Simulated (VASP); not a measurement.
# HC10: single point with PBE

System: HC10, a wire with vacuum.

```
C H
1.0
     8.54367    0.00000    0.00000
    -2.13592    8.61105    0.00000
     0.00000    0.00000   22.77880
C H
20 2
Direct
  0.07821 0.97949 0.17560
  0.57821 0.97949 0.17560
  0.41154 0.97949 0.17560
  0.91154 0.97949 0.17560
  0.32308 0.95898 0.22918
  0.82308 0.95898 0.22918
  0.15641 0.95898 0.22918
  0.65641 0.95898 0.22918
  0.06690 0.93838 0.28268
  0.56690 0.93838 0.28268
  0.40229 0.93838 0.28268
  0.90229 0.93838 0.28268
  0.31111 0.91767 0.33642
  0.81111 0.91767 0.33642
  0.14772 0.91767 0.33642
  0.64772 0.91767 0.33642
  0.04737 0.89880 0.38539
  0.54737 0.89880 0.38539
  0.40203 0.89879 0.38539
  0.90203 0.89879 0.38539
  0.15301 0.23213 0.44729
  0.41461 0.23213 0.44729
```

* Program: VASP 6.6.1
* Task: single point
* Functional: PBE
* Potentials or basis: VASP PAW PBE potentials, release 64 (C, H)
* Cutoff: 520 eV
* k mesh: 4 × 3 × 1
* Occupations: gaussian, width 0.1 eV
* Spin: no spin polarisation
* Dipole correction: yes
* Further INCAR settings: LREAL = Auto; ALGO = Normal; EDIFF = 1e-07; NBANDS = 58

```json
{
 "Largest force": "6.911 eV/Å",
 "Band gap on the k mesh": "0.26 eV (least direct gap 0.33 eV)"
}
```

Forces in eV/Å, atoms in the order of the input:
```
C   -6.817 -0.155  1.122
C   -6.818 -0.162  1.120
C    6.816 -0.159  1.121
C    6.816 -0.165  1.122
C   -0.453  0.165 -1.154
C   -0.436  0.167 -1.151
C    0.458  0.162 -1.158
C    0.444  0.165 -1.148
C   -0.011  0.002 -0.004
C   -0.016  0.016 -0.023
C    0.018  0.005 -0.010
C    0.019  0.019 -0.023
C   -0.134 -0.012  0.001
C   -0.053 -0.031  0.036
C    0.119 -0.009  0.006
C    0.045 -0.023  0.044
C    0.015  0.047  0.033
C    0.052  0.006  0.021
C   -0.014  0.048  0.060
C   -0.065  0.004  0.033
H    1.950 -0.048 -0.024
H   -1.934 -0.041 -0.022
```

Levels at points of the mesh, in eV from the valence-band top:
```tsv
k point	band 39	band 40	band 41	band 42	band 43	band 44
(0.00, 0.00, 0.00)	-0.83	-0.74	0.00	0.33	0.66	1.08
(0.50, 0.00, 0.00)	-1.02	-1.01	-1.00	0.32	0.75	0.75
```

It took 40 min on 1 thread of Intel(R) Xeon(R) Platinum 8488C (Sapphire Rapids), on a shared host, peak memory 1.6 GiB.
